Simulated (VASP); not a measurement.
# BN (P6_3/mmc) in VASP: single point with LDA

Aim: the single point of BN with LDA.

All numbers are computed with VASP 6.6.1; they aren't measurements. Logs are shortened: lines on timing, memory, paths and dates and some standing lists are left out, and cuts for length are marked.

## 1. The cell of the first run

It takes space group P6_3/mmc (No. 194, hexagonal). Conventional cell: a = 2.504 Å, b = 2.504 Å, c = 6.661 Å, α = 90.00°, β = 90.00°, γ = 120.00°. Within 1.9 Å of B (site symmetry -6m2) lie 3 N at 1.45 Å. Within 1.9 Å of N (site symmetry -6m2) lie 3 B at 1.45 Å.

## 2. Single point, LDA

File INCAR:

```
SYSTEM = BN
PREC = Accurate
ENCUT = 600
EDIFF = 1E-6
ISMEAR = 0
SIGMA = 0.1
LREAL = .False.
LASPH = .True.
NELM = 120
ALGO = Normal
ISIF = 2
LWAVE = .False.
LCHARG = .False.
GGA = CA
NBANDS = 16
GGA_COMPAT = .False.
```

File KPOINTS:

```
Automatic mesh
0
Gamma
  9 9 4
  0 0 0
```

File POSCAR:

```
BN
1.0
    2.5039917043      0.0000000000      0.0000000000
   -1.2519958522      2.1685204268      0.0000000000
    0.0000000000      0.0000000000      6.6612000000
B N
2 2
Direct
    0.3333333333      0.6666666667      0.2500000000
    0.6666666667      0.3333333333      0.7500000000
    0.3333333333      0.6666666667      0.7500000000
    0.6666666667      0.3333333333      0.2500000000
```

Potentials or basis: VASP PAW LDA potentials, release 64 (B, N).

Started as:

```bash
$ cat potpaw_LDA.64/B/POTCAR potpaw_LDA.64/N/POTCAR > POTCAR
$ mpirun -np 1 vasp_std > vasp.out
```

OUTCAR:

```text
SYSTEM = BN
   PREC = Accurate
   ENCUT = 600
   EDIFF = 1E-6
   ISMEAR = 0
   LREAL = .False.
   LASPH = .True.
   NELM = 120
   ISIF = 2
   GGA = CA

 ion  position               nearest neighbor table
   1  0.333  0.667  0.250-   4 1.45   4 1.45   4 1.45
   2  0.667  0.333  0.750-   3 1.45   3 1.45   3 1.45
   3  0.333  0.667  0.750-   2 1.45   2 1.45   2 1.45
   4  0.667  0.333  0.250-   1 1.45   1 1.45   1 1.45

  LATTYP: Found a hexagonal cell.
 ALAT       =     2.5039917043
 C/A-ratio  =     2.6602324555

  Lattice vectors:

 A1 = (   2.5039917043,   0.0000000000,   0.0000000000)
 A2 = (  -1.2519958522,   2.1685204268,   0.0000000000)
 A3 = (   0.0000000000,   0.0000000000,   6.6612000000)

Analysis of symmetry for initial positions (statically):
=====================================================================
 Subroutine PRICEL returns:
 Original cell was already a primitive cell.

 Routine SETGRP: Setting up the symmetry group for a
 hexagonal supercell.

 Subroutine GETGRP returns: Found 24 space group operations
 (whereof 12 operations were pure point group operations)
 out of a pool of 24 trial point group operations.

The static configuration has the point symmetry D_3d.
 The point group associated with its full space group is D_6h.

Analysis of symmetry for dynamics (positions and initial velocities):
=====================================================================
 Subroutine PRICEL returns:
 Original cell was already a primitive cell.

 Routine SETGRP: Setting up the symmetry group for a
 hexagonal supercell.

 Subroutine GETGRP returns: Found 24 space group operations
 (whereof 12 operations were pure point group operations)
 out of a pool of 24 trial point group operations.

The dynamic configuration has the point symmetry D_3d.
 The point group associated with its full space group is D_6h.

 Subroutine INISYM returns: Found 24 space group operations
 (whereof 12 operations are pure point group operations),
 and found     1 'primitive' translations

----------------------------------------------------------------------------------------

                                     Primitive cell

  volume of cell :      36.1700

  direct lattice vectors                    reciprocal lattice vectors
     2.503991704  0.000000000  0.000000000     0.399362345  0.230571958  0.000000000
    -1.251995852  2.168520427  0.000000000     0.000000000  0.461143915  0.000000000
     0.000000000  0.000000000  6.661200000     0.000000000  0.000000000  0.150123101
[... 92 lines left out ...]
   IBRION =     -1    ionic relax: 0-MD 1-quasi-New 2-CG
   NFREE  =      0    steps in history (QN), initial steepest desc. (CG)
   ISIF   =      2    stress and relaxation
   ISYM   =      2    0-nonsym 1-usesym 2-fastsym
   POTIM  = 0.5000    time-step for ionic-motion
   TEBEG  =    0.0;   TEEND  =   0.0 temperature during run
   PSTRESS=    0.0 pullay stress
   NELECT =      16.0000    total number of electrons
   NUPDOWN=      -1.0000    fix difference up-down
   EMIN   =  10.00;   EMAX   =-10.00  energy-range for DOS
   EFERMI =   0.00;   METHOD = LEGACY
   ISMEAR =     0;   SIGMA  =   0.10  broadening in eV -4-tet -1-fermi 0-gaus
   EFERMI_NEDOS =   21; number of points for ismear=-14 and -15
   IALGO  =     38    algorithm
   IMIX   =      4    mixing-type and parameters
     AMIX     =   0.40;   BMIX     =  1.00
     AMIX_MAG =   1.60;   BMIX_MAG =  1.00
  volume/ion in A,a.u.               =       9.04        61.02
  Fermi-wavevector in a.u.,A,eV,Ry     =   1.247379  2.357205 21.170055  1.555955
  Thomas-Fermi vector in A             =   2.381514
   LORBIT       =      0    0 simple, 1 ext, 2 COOP (PROOUT), +10 PAW based schemes
   GGA     = CA    functional components
   LHFCALC =     F    Hartree Fock is set to
   AEXX    =    0.0000 exact exchange contribution
   IVDW    =     0    specifies the selected vdW correction
   LEPSILON=     F    determine dielectric tensor
   LRPA    =     F    only Hartree local field effects (RPA)
 non-spin polarized calculation
 Gauss-broadening in eV      SIGMA  =   0.10
  energy-cutoff  :      600.00
  volume of cell :       36.17
 maximum number of plane-waves:      1233
 NGX is ok and might be reduce to    20

 number of electron      16.0000002 magnetization

 Free energy of the ion-electron system (eV)
  ---------------------------------------------------
  ext. energy  EPLUGINS =         0.00000000
  ---------------------------------------------------
  free energy    TOTEN  =       -38.57667192 eV

  energy without entropy =      -38.57667192  energy(sigma->0) =      -38.57667192

 E-fermi :   2.5597     XC(G=0): -10.5011

 val. band max:        2.1196873062   @ k =   0.3333   0.3333   0.5000
 cond. band min:       6.3275249064   @ k =   0.4444   0.1111   0.0000
 fundamental gap:      4.2078376003
 Fermi energy:         2.5596603822

 k-point     1 :       0.0000    0.0000    0.0000
  band No.  band energies     occupation
      1     -15.4659      2.00000
      2     -15.1583      2.00000
      3      -4.1972      2.00000
      4      -2.0131      2.00000
      5       0.7781      2.00000
      6       0.7781      2.00000
[... 433 lines left out ...]
      3      -5.8909      2.00000
      4      -5.7746      2.00000
      5      -4.9322      2.00000
      6      -4.9322      2.00000
[... 8 lines left out ...]
     15      18.9641      0.00000
     16      19.6623      0.00000

 [... further k-points ...]

------------------------ aborting loop because EDIFF is reached ----------------------------------------

  FORCE on cell =-STRESS in cart. coord.  units (eV):
  Direction    XX          YY          ZZ          XY          YZ          ZX
  --------------------------------------------------------------------------------------
  -------------------------------------------------------------------------------------
  Total       -1.3633846     -1.3633846     -0.1997264      0.0000000     -0.0000000      0.0000000
  in kB      -60.3920955    -60.3920955     -8.8470246      0.0000000     -0.0000000      0.0000000
  external PRESSURE =     -43.2104052 kB  Pullay stress =       0.0000000 kB

 VOLUME and BASIS-vectors are now :
 -----------------------------------------------------------------------------
  energy-cutoff  :      600.00
  volume of cell :       36.17
      direct lattice vectors                 reciprocal lattice vectors
     2.503991704  0.000000000  0.000000000     0.399362345  0.230571958  0.000000000
    -1.251995852  2.168520427  0.000000000     0.000000000  0.461143915  0.000000000
     0.000000000  0.000000000  6.661200000     0.000000000  0.000000000  0.150123101

 POSITION                                       TOTAL-FORCE (eV/Angst)
 -----------------------------------------------------------------------------------
     -0.00000      1.44568      1.66530         0.000000      0.000000      0.000000
      1.25200      0.72284      4.99590        -0.000000     -0.000000      0.000000
     -0.00000      1.44568      4.99590        -0.000000     -0.000000      0.000000
      1.25200      0.72284      1.66530         0.000000      0.000000      0.000000
 -----------------------------------------------------------------------------------
    total drift:                               -0.000000      0.000000      0.000000

  FREE ENERGIE OF THE ION-ELECTRON SYSTEM (eV)
  ---------------------------------------------------
  free  energy   TOTEN  =       -38.5766719185 eV

  energy  without entropy=      -38.5766719185  energy(sigma->0) =      -38.57667192
```

OSZICAR:

```text
N       E                     dE             d eps       ncg     rms          rms(c)
DAV:   1     0.526004683592E+02    0.52600E+02   -0.86665E+03  1152   0.103E+03
DAV:   2    -0.391671708082E+02   -0.91768E+02   -0.83381E+02  1536   0.225E+02
DAV:   3    -0.425198249566E+02   -0.33527E+01   -0.33389E+01  1576   0.420E+01
DAV:   4    -0.425390304683E+02   -0.19206E-01   -0.19204E-01  1336   0.370E+00
DAV:   5    -0.425392036226E+02   -0.17315E-03   -0.17315E-03  1568   0.325E-01    0.110E+01
DAV:   6    -0.390490671403E+02    0.34901E+01   -0.57793E+00  1368   0.181E+01    0.475E+00
DAV:   7    -0.386984530569E+02    0.35061E+00   -0.44862E-01  1560   0.478E+00    0.296E+00
DAV:   8    -0.385820026502E+02    0.11645E+00   -0.27836E-01  1472   0.352E+00    0.467E-01
DAV:   9    -0.385766686678E+02    0.53340E-02   -0.16117E-02  1320   0.976E-01    0.182E-01
DAV:  10    -0.385766565077E+02    0.12160E-04   -0.69782E-04  1512   0.202E-01    0.259E-02
DAV:  11    -0.385766721088E+02   -0.15601E-04   -0.25363E-05  1384   0.413E-02    0.185E-02
DAV:  12    -0.385766719185E+02    0.19025E-06   -0.63262E-06  1416   0.181E-02
   1 F= -.38576672E+02 E0= -.38576672E+02  d E =-.283023E-11
```

It took 16 s on 1 thread of Intel Xeon 8481C, shared host; peak memory 0.14 GiB.

Results:

| Quantity | Value |
| --- | --- |
| Free energy | -38.5767 eV |
| Pressure | -4.3 GPa |
| Band gap on the k mesh | 4.21 eV (least direct gap 4.50 eV) |

Levels at points of the mesh, in eV from the valence-band top:
| k point | band 4 | band 5 | band 6 | band 7 | band 8 | band 9 | band 10 | band 11 | band 12 | band 13 |
| --- | --- | --- | --- | --- | --- | --- | --- | --- | --- | --- |
| (0.00, 0.00, 0.00) | -4.13 | -1.34 | -1.34 | -1.31 | -1.31 | 4.92 | 9.99 | 11.43 | 11.43 | 11.55 |
| (0.00, 0.00, 0.50) | -5.35 | -1.32 | -1.32 | -1.32 | -1.32 | 7.32 | 7.32 | 11.49 | 11.49 | 11.49 |

Caveat: the stress differs along the axes, from -6 to -1 GPa. A k mesh can miss the band edges.
